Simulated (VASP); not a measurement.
Crystal: Sc5W.

```xyz
6
Lattice="0.0000 3.9643 3.9643 3.9643 0.0000 3.9643 3.9643 3.9643 0.0000" Properties=species:S:1:pos:R:3 pbc="T T T"
Sc    2.8218    2.8218    2.8218
Sc    5.1069    5.1069    2.8218
Sc    5.1069    2.8218    5.1069
Sc    2.8218    5.1069    5.1069
Sc    5.9465    5.9465    5.9465
W     3.9643    3.9643    3.9643
```

The cell was generated, and may not be a known phase.

* Program: VASP 6.6.1
* Task: relaxation of cell and atoms
* Functional: PBE
* Potentials or basis: VASP PAW PBE potentials, release 64 (Sc_sv, W_sv)
* Cutoff: 600 eV
* k mesh: 4 × 4 × 4
* Occupations: gaussian, width 0.1 eV
* Spin: no spin polarisation

At the start: pressure 48.5 GPa; volume 20.77 Å³/atom.

Question: Where does the relaxation end?

Answer: Over 7 steps the energy falls by 1608.9 meV/atom and the volume is 38.26 Å³/atom (+84.2 %); space group F-43m (No. 216, to 0.1 Å) before and after.

Step by step:
```csv
step,energy change (eV),largest force (eV/Å),pressure (GPa),volume (Å³)
1,0.0000,3.7686,48.48,124.60
2,-5.5118,4.2843,2.43,275.74
3,-5.4993,4.3796,-2.81,279.42
4,-8.8864,2.1710,-2.54,247.53
5,-9.5557,0.9625,1.36,223.94
6,-9.6448,0.2600,-0.39,231.11
7,-9.6533,0.0191,-0.06,229.55
```

Final structure:
```
Sc W
1.0
     0.00000    4.85979    4.85979
     4.85979    0.00000    4.85979
     4.85979    4.85979    0.00000
Sc W
5 1
Cartesian
  3.5143 3.5143 3.5143
  6.2053 6.2053 3.5143
  6.2053 3.5143 6.2053
  3.5143 6.2053 6.2053
  7.2897 7.2897 7.2897
  4.8598 4.8598 4.8598
```

Caveat: the volume moved by over 15 % at a fixed basis, so the end points are rough.

Cost: the PBE cell relaxation behind this (6 atoms in its input) needed 25 min (wall time) on one MPI rank of AMD EPYC 7R13 (Zen 3). The command was `mpirun -np 1 vasp_std > vasp.out`. The host was shared with other jobs, which can slow a run.
